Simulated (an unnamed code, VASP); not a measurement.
# HfMg2C2: VASP beside the unnamed code

```
Mg Hf C
1.0
     4.38017    0.00000    0.00000
     0.00000    4.38017    0.00000
     0.00000    0.00000    6.19450
Mg Hf C
2 1 2
Direct
  0.00000 0.00000 0.00000
  0.50000 0.50000 0.00000
  0.50000 0.50000 0.50000
  0.50000 0.00000 0.75000
  0.00000 0.50000 0.25000
```

Change from the starting cell: ordered mixture with vacancies on the cation sites of antifluorite (P-4m2, No. 115).

Alike in both runs: task relaxation of cell and atoms; functional PBE; k mesh 4 × 4 × 4; occupations gaussian, width 0.1 eV; no spin polarisation.

|  | VASP | unnamed code |
| --- | --- | --- |
| version | VASP 6.6.1 | unnamed code |
| potentials or method | VASP PAW PBE potentials, release 64 (Mg, Hf_pv, C), cutoff 600 eV | scalar-relativistic, plane waves, PAW |
| valence electrons in the cell | 22 | 54 |

|  | VASP | unnamed code | unnamed code less VASP |
| --- | --- | --- | --- |
| gap on the k mesh at the Fermi level, each at its own relaxed structure (eV) | 0.56 | 0.57 | +0.003 |
| relaxed volume (Å³/atom) | 14.68 | 14.72 | +0.033 |
| relaxed length of the cell vector where the two differ most in proportion (Å) | 3.662 | 3.664 | +0.0028 |

VASP's potentials hold 22 valence electrons a cell and the unnamed code's 54, so a difference there can come from the potentials and not from the codes.

Spin-orbit coupling is off throughout. Noted on VASP's run: the volume moved by over 15 %.

Wall times: PBE cell relaxation in the unnamed code, 48 s on one thread of Intel Xeon at 2.7 GHz. Each time covers all that its run computed. The hosts were shared, and the unnamed code was a development build.
